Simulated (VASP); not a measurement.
# WSe2 in VASP: single point with PBEsol+D4

Aim: the single point of WSe2 with PBEsol+D4.

Program: VASP 6.6.1. These are calculated values, not measurements. Logs are shortened: lines on timing, memory, paths and dates and some standing lists are left out, and cuts for length are marked.

## Step 1: The cell of the first run

The cell holds a slab with vacuum, 3 atoms: a = 3.214 Å, b = 3.214 Å, c = 21.560 Å, α = 90.00°, β = 90.00°, γ = 120.00°.

## Step 2: Single point, PBEsol+D4

Contents of INCAR:

```
SYSTEM = WSe2
PREC = Accurate
ENCUT = 400
EDIFF = 1E-6
ISMEAR = 0
SIGMA = 0.04
LREAL = .False.
LASPH = .True.
NELM = 120
ALGO = Normal
ISIF = 2
LWAVE = .False.
LCHARG = .False.
LDIPOL = .True.
IDIPOL = 3
DIPOL = 0.5 0.5 0.420
GGA = PS
IVDW = 13
NBANDS = 20
GGA_COMPAT = .False.
NELMDL = -8
```

Contents of KPOINTS:

```
Automatic mesh
0
Gamma
  12 12 1
  0 0 0
```

Contents of POSCAR:

```
WSe2
1.0
    3.2137710418      0.0000000000      0.0000000000
   -1.6068855209      2.7832073642      0.0000000000
    0.0000000000      0.0000000000     21.5600000000
Se W
2 1
Direct
    0.6666666667      0.3333333333      0.3414981233
    0.6666666667      0.3333333333      0.4984874869
    0.3333333333      0.6666666667      0.4199676018
```

Potentials or basis: VASP PAW PBE potentials, release 64 (Se, W_sv).

Started as:

```console
$ cat potpaw_PBE.64/Se/POTCAR potpaw_PBE.64/W_sv/POTCAR > POTCAR
$ mpirun -np 1 vasp_std > vasp.out
```

OUTCAR:

```text
SYSTEM = WSe2
   PREC = Accurate
   ENCUT = 400
   EDIFF = 1E-6
   ISMEAR = 0
   LREAL = .False.
   LASPH = .True.
   NELM = 120
   ISIF = 2
   GGA = PS
   IVDW = 13
   NELMDL = -8

 ion  position               nearest neighbor table
   1  0.667  0.333  0.341-   3 2.51   3 2.51   3 2.51
   2  0.667  0.333  0.498-   3 2.51   3 2.51   3 2.51
   3  0.333  0.667  0.420-   1 2.51   1 2.51   1 2.51   2 2.51   2 2.51   2 2.51

  LATTYP: Found a hexagonal cell.
 ALAT       =     3.2137710418
 C/A-ratio  =     6.7086297436

  Lattice vectors:

 A1 = (   3.2137710418,   0.0000000000,   0.0000000000)
 A2 = (  -1.6068855209,   2.7832073642,   0.0000000000)
 A3 = (   0.0000000000,   0.0000000000,  21.5600000000)

Analysis of symmetry for initial positions (statically):
=====================================================================
 Subroutine PRICEL returns:
 Original cell was already a primitive cell.

 Routine SETGRP: Setting up the symmetry group for a
 hexagonal supercell.

 Subroutine GETGRP returns: Found  6 space group operations
 (whereof  6 operations were pure point group operations)
 out of a pool of 24 trial point group operations.

The static configuration has the point symmetry C_3v.

Analysis of symmetry for dynamics (positions and initial velocities):
=====================================================================
 Subroutine PRICEL returns:
 Original cell was already a primitive cell.

 Routine SETGRP: Setting up the symmetry group for a
 hexagonal supercell.

 Subroutine GETGRP returns: Found  6 space group operations
 (whereof  6 operations were pure point group operations)
 out of a pool of 24 trial point group operations.

The dynamic configuration has the point symmetry C_3v.

 Subroutine INISYM returns: Found  6 space group operations
 (whereof  6 operations are pure point group operations),
 and found     1 'primitive' translations

----------------------------------------------------------------------------------------

                                     Primitive cell

  volume of cell :     192.8454

  direct lattice vectors                    reciprocal lattice vectors
     3.213771042  0.000000000  0.000000000     0.311160934  0.179648849  0.000000000
    -1.606885521  2.783207364  0.000000000     0.000000000  0.359297698  0.000000000
     0.000000000  0.000000000 21.560000000     0.000000000  0.000000000  0.046382189

  length of vectors
     3.213771042  3.213771042 21.560000000     0.359297698  0.359297698  0.046382189

  position of ions in fractional coordinates (direct lattice)
     0.666666667  0.333333333  0.341498123
     0.666666667  0.333333333  0.498487487
     0.333333333  0.666666667  0.419967602

  ion indices of the primitive-cell ions
   primitive index   ion index
                 1           1
                 2           2
                 3           3

----------------------------------------------------------------------------------------

 KPOINTS: Automatic mesh

Automatic generation of k-mesh.
 Grid dimensions read from file:
 generate k-points for:   12   12    1

 Generating k-lattice:

  Cartesian coordinates                     Fractional coordinates (reciprocal lattice)
     0.025930078  0.014970737  0.000000000     0.083333333 -0.000000000  0.000000000
     0.000000000  0.029941475  0.000000000     0.000000000  0.083333333  0.000000000
     0.000000000  0.000000000  0.046382189     0.000000000  0.000000000  1.000000000

  Length of vectors
     0.029941475  0.029941475  0.046382189

  Shift w.r.t. Gamma in fractional coordinates (k-lattice)
     0.000000000  0.000000000  0.000000000

 Subroutine IBZKPT returns following result:
 ===========================================

 Found     19 irreducible k-points:

 Following reciprocal coordinates:
            Coordinates               Weight
  0.000000  0.000000  0.000000      1.000000
  0.083333 -0.000000  0.000000      6.000000
  0.166667  0.000000  0.000000      6.000000
  0.250000  0.000000  0.000000      6.000000
  0.333333 -0.000000  0.000000      6.000000
  0.416667  0.000000  0.000000      6.000000
[... 11 lines left out ...]
  0.333333  0.250000  0.000000     12.000000
  0.333333  0.333333  0.000000      2.000000
   k-points           NKPTS =     19   k-points in BZ     NKDIM =     19   number of bands    NBANDS=     20
   number of dos      NEDOS =    301   number of ions     NIONS =      3
   total plane-waves  NPLWV =  82944
   dimension x,y,z NGX =    24 NGY =   24 NGZ =  144
   dimension x,y,z NGXF=    48 NGYF=   48 NGZF=  288
   ions per type =               2   1
   NGX,Y,Z   is equivalent  to a cutoff of  12.42, 12.42, 11.10 a.u.
   NGXF,Y,Z  is equivalent  to a cutoff of  24.83, 24.83, 22.21 a.u.
 SYSTEM =  WSe2
   PREC   = accura    normal or accurate (medium, high low for compatibility)
   ISTART =      0    job   : 0-new  1-cont  2-samecut
   ICHARG =      2    charge: 1-file 2-atom 10-const
   ISPIN  =      1    spin polarized calculation?
   LNONCOLLINEAR =      F non collinear calculations
   LSORBIT =      F    spin-orbit coupling
   LASPH  =      T    aspherical Exc in radial PAW
   ENCUT  =  400.0 eV  29.40 Ry    5.42 a.u.   5.24  5.24 35.16*2*pi/ulx,y,z
   NELM   =    120;   NELMIN=  2; NELMDL= -8     # of ELM steps
   EDIFF  = 0.1E-05   stopping-criterion for ELM
   LREAL  =      F    real-space projection
   EDIFFG = 0.1E-04   stopping-criterion for IOM
   NSW    =      0    number of steps for IOM
   IBRION =     -1    ionic relax: 0-MD 1-quasi-New 2-CG
   NFREE  =      0    steps in history (QN), initial steepest desc. (CG)
   ISIF   =      2    stress and relaxation
   ISYM   =      2    0-nonsym 1-usesym 2-fastsym
   POTIM  = 0.5000    time-step for ionic-motion
   TEBEG  =    0.0;   TEEND  =   0.0 temperature during run
   PSTRESS=    0.0 pullay stress
   NELECT =      26.0000    total number of electrons
   NUPDOWN=      -1.0000    fix difference up-down
   EMIN   =  10.00;   EMAX   =-10.00  energy-range for DOS
   EFERMI =   0.00;   METHOD = LEGACY
   ISMEAR =     0;   SIGMA  =   0.04  broadening in eV -4-tet -1-fermi 0-gaus
   EFERMI_NEDOS =   21; number of points for ismear=-14 and -15
   IALGO  =     38    algorithm
   IMIX   =      4    mixing-type and parameters
     AMIX     =   0.40;   BMIX     =  1.00
     AMIX_MAG =   1.60;   BMIX_MAG =  1.00
  volume/ion in A,a.u.               =      64.28       433.79
  Fermi-wavevector in a.u.,A,eV,Ry     =   0.839453  1.586335  9.587763  0.704681
  Thomas-Fermi vector in A             =   1.953674
   LORBIT       =      0    0 simple, 1 ext, 2 COOP (PROOUT), +10 PAW based schemes
   GGA     = PS    functional components
   LHFCALC =     F    Hartree Fock is set to
   AEXX    =    0.0000 exact exchange contribution
   IVDW    =    13    specifies the selected vdW correction
   LEPSILON=     F    determine dielectric tensor
   LRPA    =     F    only Hartree local field effects (RPA)
 non-spin polarized calculation
 Gauss-broadening in eV      SIGMA  =   0.04
  energy-cutoff  :      400.00
  volume of cell :      192.85
 maximum number of plane-waves:      3532
 NGX is ok and might be reduce to    24
   NGX = 11   NGY = 11   NGZ = 71

 dipolmoment           0.000000      0.000000      0.000022 electrons x Angstroem

 number of electron      25.9999998 magnetization

 dipolmoment           0.000000      0.000000     -0.000056 electrons x Angstroem

 Free energy of the ion-electron system (eV)
  ---------------------------------------------------
  ext. energy  EPLUGINS =         0.00000000
  ---------------------------------------------------
  free energy    TOTEN  =       -23.20375331 eV

  energy without entropy =      -23.20375331  energy(sigma->0) =      -23.20375331

 E-fermi :  -1.4355     XC(G=0):  -3.8471

 val. band max:       -1.6412523920   @ k =   0.3333   0.3333   0.0000
 cond. band min:      -0.0441166101   @ k =   0.1667   0.1667   0.0000
 fundamental gap:      1.5971357818
 Fermi energy:        -1.4354588709

 k-point     1 :       0.0000    0.0000    0.0000
  band No.  band energies     occupation
      1     -75.5186      2.00000
      2     -39.8277      2.00000
      3     -39.6146      2.00000
      4     -39.6146      2.00000
      5     -16.7199      2.00000
      6     -15.4360      2.00000
[... 12 lines left out ...]
     19       3.1468      0.00000
     20       3.5636      0.00000

 k-point     2 :       0.0833   -0.0000    0.0000
  band No.  band energies     occupation
      1     -75.5176      2.00000
      2     -39.8238      2.00000
      3     -39.6352      2.00000
      4     -39.6194      2.00000
      5     -16.6040      2.00000
      6     -15.3754      2.00000
[... 12 lines left out ...]
     19       3.2943      0.00000
     20       3.7893      0.00000

 k-point     3 :       0.1667    0.0000    0.0000
  band No.  band energies     occupation
      1     -75.5149      2.00000
      2     -39.8130      2.00000
      3     -39.6910      2.00000
      4     -39.6324      2.00000
      5     -16.2706      2.00000
      6     -15.2015      2.00000
[... 12 lines left out ...]
     19       3.7094      0.00000
     20       4.2287      0.00000

 k-point     4 :       0.2500    0.0000    0.0000
  band No.  band energies     occupation
      1     -75.5112      2.00000
      2     -39.7982      2.00000
      3     -39.7663      2.00000
      4     -39.6502      2.00000
      5     -15.7650      2.00000
      6     -14.9402      2.00000
[... 314 lines left out ...]
 k-point    18 :       0.3333    0.2500    0.0000
  band No.  band energies     occupation
      1     -75.5025      2.00000
      2     -39.8623      2.00000
      3     -39.7725      2.00000
      4     -39.7632      2.00000
      5     -14.1951      2.00000
      6     -14.1398      2.00000
[... 12 lines left out ...]
     19       5.6443      0.00000
     20       6.8584      0.00000

 k-point    19 :       0.3333    0.3333    0.0000
  band No.  band energies     occupation
      1     -75.5020      2.00000
      2     -39.8381      2.00000
      3     -39.8092      2.00000
      4     -39.7613      2.00000
      5     -14.0888      2.00000
      6     -14.0809      2.00000
[... 12 lines left out ...]
     19       5.0757      0.00000
     20       7.0790      0.00000

------------------------ aborting loop because EDIFF is reached ----------------------------------------

 vacuum level on the upper side and lower side of the slab       (xc-potential included)        -0.188        -0.186

  DFT-D4 for vdW energy calculation

  Edisp (eV):   -0.59663

  FORCE on cell =-STRESS in cart. coord.  units (eV):
  Direction    XX          YY          ZZ          XY          YZ          ZX
  --------------------------------------------------------------------------------------
  -------------------------------------------------------------------------------------
  Total       1.14426     1.14426     0.17847    -0.00000    -0.00000     0.00000
  in kB       9.50662     9.50662     1.48271    -0.00000    -0.00000     0.00000
  external pressure =        6.83 kB  Pullay stress =        0.00 kB

 VOLUME and BASIS-vectors are now :
 -----------------------------------------------------------------------------
  energy-cutoff  :      400.00
  volume of cell :      192.85
      direct lattice vectors                 reciprocal lattice vectors
     3.213771042  0.000000000  0.000000000     0.311160934  0.179648849  0.000000000
    -1.606885521  2.783207364  0.000000000     0.000000000  0.359297698  0.000000000
     0.000000000  0.000000000 21.560000000     0.000000000  0.000000000  0.046382189

 POSITION                                       TOTAL-FORCE (eV/Angst)
 -----------------------------------------------------------------------------------
      1.60689      0.92774      7.36270        -0.000000      0.000000     -0.067852
      1.60689      0.92774     10.74739        -0.000000      0.000000      0.051147
     -0.00000      1.85547      9.05450         0.000000     -0.000000      0.016705
 -----------------------------------------------------------------------------------
    total drift:                                0.000000     -0.000000     -0.000260

  FREE ENERGIE OF THE ION-ELECTRON SYSTEM (eV)
  ---------------------------------------------------
  free  energy   TOTEN  =       -23.8003874341 eV

  energy  without entropy=      -23.8003874341  energy(sigma->0) =      -23.80038743

 vacuum level on the upper side and lower side of the slab         3.258         3.258
```

It took 44 s on 1 thread of Intel Xeon 8481C, shared host; peak memory 0.28 GiB.

Results:

```yaml
Free_energy: -23.8004 eV
Largest_force: 0.068 eV/Å
Band_gap_on_the_k_mesh: 1.60 eV (least direct gap 1.94 eV)
Dispersion_energy_per_atom: -0.199 eV
```

Forces in eV/Å, atoms in the order of the input:
```
Se   0.000  0.000 -0.068
Se   0.000  0.000  0.051
W    0.000  0.000  0.017
```

Caveat: the PAW data sets were made with another functional, which shifts forces and pressure a little; spin-orbit coupling is left out, which moves the levels of the heavy elements.
